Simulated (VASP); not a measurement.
# Li2Sn (I4_1/amd) in VASP: relaxation of cell and atoms with PBE

Aim: the relaxation of cell and atoms of Li2Sn with PBE.

All numbers are computed with VASP 6.6.1; they aren't measurements. Logs are shortened: lines on timing, memory, paths and dates and some standing lists are left out, and cuts for length are marked.

### Step 1. The cell of the first run

Symmetry: I4_1/amd, No. 141, tetragonal system. Conventional cell: a = 3.874 Å, b = 3.874 Å, c = 13.471 Å, α = 90.00°, β = 90.00°, γ = 90.00°. Li (site symmetry 2mm) has 3 Li at 2.24 to 2.25 Å and 6 Sn at 2.96 Å within 3.0 Å. Sn (site symmetry -4m2) has 12 Li at 2.96 Å and 8 Sn at 3.87 to 3.89 Å within 3.9 Å.

### Step 2. Relaxation of cell and atoms, PBE

INCAR

```
  ALGO = Normal
  EDIFF = 1E-6
  EDIFFG = -0.04
  ENCUT = 600
  GGA = PE
  IBRION = 2
  ISIF = 3
  ISMEAR = 0
  LASPH = True
  LCHARG = False
  LREAL = False
  LWAVE = False
  NELM = 100
  NSW = 90
  PREC = Accurate
  SIGMA = 0.1
```

KPOINTS

```
k-points
0
Gamma
  6 6 6
```

POSCAR

```
Li2Sn
1.0
   -1.9372245317      1.9372245317      6.7356818061
    1.9372245317     -1.9372245317      6.7356818061
    1.9372245317      1.9372245317     -6.7356818061
Li Sn
4 2
Direct
    0.4165000000      0.4165000000      0.0000000000
    0.1665000000      0.6665000000      0.5000000000
    0.3335000000      0.8335000000      0.5000000000
    0.5835000000      0.5835000000      0.0000000000
    0.0000000000      0.0000000000      0.0000000000
    0.7500000000      0.2500000000      0.5000000000
```

Potentials or basis: VASP PAW PBE potentials, release 64 (Li_sv, Sn_d).

Launch:

```bash
$ cat potpaw_PBE.64/Li_sv/POTCAR potpaw_PBE.64/Sn_d/POTCAR > POTCAR
$ mpirun -np 1 vasp_std > vasp.out
```

OUTCAR:

```text
EDIFF = 1E-6
   EDIFFG = -0.04
   ENCUT = 600
   GGA = PE
   IBRION = 2
   ISIF = 3
   ISMEAR = 0
   LASPH = True
   LREAL = False
   NELM = 100
   NSW = 90
   PREC = Accurate

 ion  position               nearest neighbor table
   1  0.416  0.416  0.000-   3 2.24   3 2.24   4 2.25   5 2.96   5 2.96   5 2.96   5 2.96   6 2.96
                             6 2.96
   2  0.166  0.666  0.500-   4 2.24   4 2.24   3 2.25   6 2.96   6 2.96   6 2.96   6 2.96   5 2.96
                             5 2.96
   3  0.334  0.834  0.500-   1 2.24   1 2.24   2 2.25   6 2.96   6 2.96   6 2.96   6 2.96   5 2.96
                             5 2.96
   4  0.584  0.584  0.000-   2 2.24   2 2.24   1 2.25   5 2.96   5 2.96   5 2.96   5 2.96   6 2.96
                             6 2.96
   5  0.000  0.000  0.000-   4 2.96   4 2.96   4 2.96   1 2.96   4 2.96   1 2.96   1 2.96   1 2.96
                             3 2.96   2 2.96   3 2.96   2 2.96
   6  0.750  0.250  0.500-   3 2.96   3 2.96   3 2.96   2 2.96   3 2.96   2 2.96   2 2.96   2 2.96
                             4 2.96   4 2.96   1 2.96   1 2.96

  LATTYP: Found a body centered tetragonal cell.
 ALAT       =     3.8744490634
 C/A-ratio  =     3.4769752787

  Lattice vectors:

 A1 = (  -1.9372245317,   1.9372245317,   6.7356818061)
 A2 = (   1.9372245317,  -1.9372245317,   6.7356818061)
 A3 = (   1.9372245317,   1.9372245317,  -6.7356818061)

Analysis of symmetry for initial positions (statically):
=====================================================================
 Subroutine PRICEL returns:
 Original cell was already a primitive cell.

 Routine SETGRP: Setting up the symmetry group for a
 body centered tetragonal supercell.

 Subroutine GETGRP returns: Found 16 space group operations
 (whereof  8 operations were pure point group operations)
 out of a pool of 16 trial point group operations.

The static configuration has the point symmetry D_2d.
 The point group associated with its full space group is D_4h.

Analysis of symmetry for dynamics (positions and initial velocities):
=====================================================================
 Subroutine PRICEL returns:
 Original cell was already a primitive cell.

 Routine SETGRP: Setting up the symmetry group for a
 body centered tetragonal supercell.

 Subroutine GETGRP returns: Found 16 space group operations
 (whereof  8 operations were pure point group operations)
 out of a pool of 16 trial point group operations.

The dynamic configuration has the point symmetry D_2d.
 The point group associated with its full space group is D_4h.

 Subroutine INISYM returns: Found 16 space group operations
 (whereof  8 operations are pure point group operations),
 and found     1 'primitive' translations

----------------------------------------------------------------------------------------

                                     Primitive cell

  volume of cell :     101.1117

  direct lattice vectors                    reciprocal lattice vectors
    -1.937224532  1.937224532  6.735681806     0.000000000  0.258101212  0.074231535
     1.937224532 -1.937224532  6.735681806     0.258101212  0.000000000  0.074231535
     1.937224532  1.937224532 -6.735681806     0.258101212  0.258101212  0.000000000

  length of vectors
     7.271525780  7.271525780  7.271525780     0.268563878  0.268563878  0.365010235

  position of ions in fractional coordinates (direct lattice)
     0.416500000  0.416500000  0.000000000
     0.166500000  0.666500000  0.500000000
     0.333500000  0.833500000  0.500000000
     0.583500000  0.583500000  0.000000000
     0.000000000  0.000000000  0.000000000
     0.750000000  0.250000000  0.500000000

  ion indices of the primitive-cell ions
   primitive index   ion index
                 1           1
                 2           2
                 3           3
                 4           4
                 5           5
                 6           6

----------------------------------------------------------------------------------------

 KPOINTS: k-points

Automatic generation of k-mesh.
 Grid dimensions read from file:
 generate k-points for:    6    6    6

 Generating k-lattice:

  Cartesian coordinates                     Fractional coordinates (reciprocal lattice)
     0.000000000  0.043016869  0.012371923     0.166666667  0.000000000 -0.000000000
     0.043016869  0.000000000  0.012371923     0.000000000  0.166666667 -0.000000000
     0.043016869  0.043016869  0.000000000     0.000000000  0.000000000  0.166666667

  Length of vectors
     0.044760646  0.044760646  0.060835039

  Shift w.r.t. Gamma in fractional coordinates (k-lattice)
     0.000000000  0.000000000  0.000000000

 Subroutine IBZKPT returns following result:
 ===========================================

 Found     30 irreducible k-points:

 Following reciprocal coordinates:
            Coordinates               Weight
  0.000000  0.000000  0.000000      1.000000
  0.166667 -0.000000  0.000000      8.000000
  0.333333 -0.000000  0.000000      8.000000
  0.500000 -0.000000  0.000000      4.000000
  0.166667  0.166667  0.000000      8.000000
  0.333333  0.166667  0.000000     16.000000
[... 16 lines left out ...]
 -0.333333 -0.333333  0.166667      8.000000
 -0.166667 -0.333333  0.166667      8.000000
 [... further k-points ...]
   k-points           NKPTS =     30   k-points in BZ     NKDIM =     30   number of bands    NBANDS=     24
   number of dos      NEDOS =    301   number of ions     NIONS =      6
   total plane-waves  NPLWV = 216000
   dimension x,y,z NGX =    60 NGY =   60 NGZ =   60
   dimension x,y,z NGXF=   120 NGYF=  120 NGZF=  120
   ions per type =               4   2
   NGX,Y,Z   is equivalent  to a cutoff of  13.72, 13.72, 13.72 a.u.
   NGXF,Y,Z  is equivalent  to a cutoff of  27.44, 27.44, 27.44 a.u.
 SYSTEM =  unknown system
   PREC   = accura    normal or accurate (medium, high low for compatibility)
   ISTART =      0    job   : 0-new  1-cont  2-samecut
   ICHARG =      2    charge: 1-file 2-atom 10-const
   ISPIN  =      1    spin polarized calculation?
   LNONCOLLINEAR =      F non collinear calculations
   LSORBIT =      F    spin-orbit coupling
   LASPH  =      T    aspherical Exc in radial PAW
   ENCUT  =  600.0 eV  44.10 Ry    6.64 a.u.  14.52 14.52 14.52*2*pi/ulx,y,z
   NELM   =    100;   NELMIN=  2; NELMDL= -5     # of ELM steps
   EDIFF  = 0.1E-05   stopping-criterion for ELM
   LREAL  =      F    real-space projection
   EDIFFG = -.4E-01   stopping-criterion for IOM
   NSW    =     90    number of steps for IOM
   IBRION =      2    ionic relax: 0-MD 1-quasi-New 2-CG
   NFREE  =      1    steps in history (QN), initial steepest desc. (CG)
   ISIF   =      3    stress and relaxation
   ISYM   =      2    0-nonsym 1-usesym 2-fastsym
   POTIM  = 0.5000    time-step for ionic-motion
   TEBEG  =    0.0;   TEEND  =   0.0 temperature during run
   PSTRESS=    0.0 pullay stress
   NELECT =      40.0000    total number of electrons
   NUPDOWN=      -1.0000    fix difference up-down
   EMIN   =  10.00;   EMAX   =-10.00  energy-range for DOS
   EFERMI =   0.00;   METHOD = LEGACY
   ISMEAR =     0;   SIGMA  =   0.10  broadening in eV -4-tet -1-fermi 0-gaus
   EFERMI_NEDOS =   21; number of points for ismear=-14 and -15
   IALGO  =     38    algorithm
   IMIX   =      4    mixing-type and parameters
     AMIX     =   0.40;   BMIX     =  1.00
     AMIX_MAG =   1.60;   BMIX_MAG =  1.00
  volume/ion in A,a.u.               =      16.85       113.72
  Fermi-wavevector in a.u.,A,eV,Ry     =   1.201787  2.271049 19.650801  1.444293
  Thomas-Fermi vector in A             =   2.337587
   LORBIT       =      0    0 simple, 1 ext, 2 COOP (PROOUT), +10 PAW based schemes
   GGA     = PE    functional components
   LHFCALC =     F    Hartree Fock is set to
   AEXX    =    0.0000 exact exchange contribution
   IVDW    =     0    specifies the selected vdW correction
   LEPSILON=     F    determine dielectric tensor
   LRPA    =     F    only Hartree local field effects (RPA)
 conjugate gradient relaxation of ions
 non-spin polarized calculation
 Gauss-broadening in eV      SIGMA  =   0.10
  energy-cutoff  :      600.00
  volume of cell :      101.11
 maximum number of plane-waves:      3388
 NGX is ok and might be reduce to    60

--------------------------------------- Ionic step        1  -------------------------------------------

 number of electron      39.9999996 magnetization

 Free energy of the ion-electron system (eV)
  ---------------------------------------------------
  ext. energy  EPLUGINS =         0.00000000
  ---------------------------------------------------
  free energy    TOTEN  =       -15.67481482 eV

  energy without entropy =      -15.66583951  energy(sigma->0) =      -15.67032717

------------------------ aborting loop because EDIFF is reached ----------------------------------------

  FORCE on cell =-STRESS in cart. coord.  units (eV):
  Direction    XX          YY          ZZ          XY          YZ          ZX
  --------------------------------------------------------------------------------------
  -------------------------------------------------------------------------------------
  Total        2.4119182      2.4119182      3.7943002      0.0000000      0.0000000      0.0000000
  in kB       38.2183277     38.2183277     60.1230206      0.0000000      0.0000000      0.0000000
  external PRESSURE =      45.5198920 kB  Pullay stress =       0.0000000 kB
[... 101 lines left out ...]
  FREE ENERGIE OF THE ION-ELECTRON SYSTEM (eV)
  ---------------------------------------------------
  free  energy   TOTEN  =       -15.8719198004 eV

  energy  without entropy=      -15.8615375186  energy(sigma->0) =      -15.86672866

[... ionic steps 4 to 12 ...]

--------------------------------------- Ionic step       13  -------------------------------------------

 number of electron      39.9999992 magnetization

------------------------ aborting loop because EDIFF is reached ----------------------------------------
[... 75 lines left out ...]
--------------------------------------- Ionic step       15  -------------------------------------------

 number of electron      39.9999990 magnetization

 Free energy of the ion-electron system (eV)
  ---------------------------------------------------
  ext. energy  EPLUGINS =         0.00000000
  ---------------------------------------------------
  free energy    TOTEN  =       -16.28703460 eV

  energy without entropy =      -16.27580939  energy(sigma->0) =      -16.28142200

 E-fermi :   4.7130     XC(G=0):  -8.9421

 val. band max:        4.7067729123   @ k =   0.1667   0.1667   0.0000
 cond. band min:       4.7304641389   @ k =  -0.1667   0.1667   0.0000
 fundamental gap:      0.0236912266
 Fermi energy:         4.7129607443

 k-point     1 :       0.0000    0.0000    0.0000
  band No.  band energies     occupation
      1     -42.2685      2.00000
      2     -42.2590      2.00000
      3     -42.2175      2.00000
      4     -42.2091      2.00000
      5     -16.5407      2.00000
      6     -16.5407      2.00000
[... 637 lines left out ...]
     23       7.3812      0.00000
     24       8.7740      0.00000

 [... further k-points ...]
[... 5 lines left out ...]
  --------------------------------------------------------------------------------------
  -------------------------------------------------------------------------------------
  Total       -0.1180534     -0.1180534      0.0746373      0.0000000      0.0000000      0.0000000
  in kB       -1.6423743     -1.6423743      1.0383642      0.0000000      0.0000000      0.0000000
  external PRESSURE =      -0.7487948 kB  Pullay stress =       0.0000000 kB
[... 21 lines left out ...]
  FREE ENERGIE OF THE ION-ELECTRON SYSTEM (eV)
  ---------------------------------------------------
  free  energy   TOTEN  =       -16.2870346038 eV

  energy  without entropy=      -16.2758093947  energy(sigma->0) =      -16.28142200

 reached required accuracy - stopping structural energy minimisation
```

Wall time 40 min (1 thread of Intel Xeon Platinum 8259CL at 2.50GHz (Skylake/Cascade Lake), shared host); peak memory 0.56 GiB.

Results:

- Free energy: -16.2870 eV
- Relaxed volume: 19.19 Å³/atom
- Relaxed cell: a = 9.317 Å, b = 9.317 Å, c = 9.317 Å, α = 157.82°, β = 157.82°, γ = 31.57°
- Space group after relaxing (to 0.1 Å): I4_1/amd (No. 141)
- Energy gained by relaxing: 102.0 meV/atom
- Ionic steps: 15
- Pressure after relaxing: -0.1 GPa
- Largest force after relaxing: 0.018 eV/Å
- Band gap on the k mesh: zero (bands 20 and 21 overlap by 3.18 eV)

Forces on the atoms (eV/Å):
```
Li   0.000  0.000 -0.018
Li   0.000  0.000 -0.018
Li   0.000  0.000  0.018
Li   0.000  0.000  0.018
Sn   0.000  0.000  0.000
Sn   0.000  0.000  0.000
```

The path:
| step | energy change (eV) | largest force (eV/Å) | pressure (GPa) | volume (Å³) |
| --- | --- | --- | --- | --- |
| 1 | 0.0000 | 0.0220 | 4.55 | 101.11 |
| 2 | -0.1518 | 0.0147 | 1.86 | 108.28 |
| 3 | -0.1971 | 0.0589 | -0.66 | 117.92 |
| 4 | -0.1996 | 0.0518 | -0.27 | 116.21 |
| 5 | -0.2211 | 0.0814 | -0.28 | 116.40 |
| 6 | -0.2867 | 0.1558 | -0.28 | 116.84 |
| 7 | -0.4269 | 0.2535 | -0.48 | 117.05 |
| 8 | -0.5723 | 0.2590 | -0.38 | 115.05 |
| 9 | -0.5681 | 0.2549 | -0.63 | 116.18 |
| 10 | -0.5831 | 0.2440 | -0.55 | 115.80 |
| 11 | -0.5850 | 0.2526 | -0.48 | 115.49 |
| 12 | -0.5854 | 0.2473 | -0.52 | 115.67 |
| 13 | -0.5855 | 0.0295 | 1.20 | 111.54 |
| 14 | -0.6033 | 0.1082 | 0.25 | 113.58 |
| 15 | -0.6122 | 0.0183 | -0.07 | 115.16 |

Final structure:
```xyz
6
Lattice="-1.7920 1.7920 8.9652 1.7920 -1.7920 8.9652 1.7920 1.7920 -8.9652" Properties=species:S:1:pos:R:3 pbc="T T T"
Li    0.0000    0.0000    7.5904
Li    1.7920    0.0000    3.1079
Li    1.7920    0.0000    5.8573
Li    1.7920    1.7920    1.3747
Sn    1.7920    1.7920   -8.9652
Sn    0.0000    1.7920    4.4826
```

Caveat: the cutoff is under 1.25 times the usual one of these potentials, so pressure, stress and relaxed cells hold a basis-set (Pulay) error; a cell axis changed by over 15 % at a fixed basis, so the end point is rough; spin-orbit coupling is left out, which moves the levels of the heavy elements.

The gap in the log of VASP goes by the Fermi energy; the results here count the filled bands.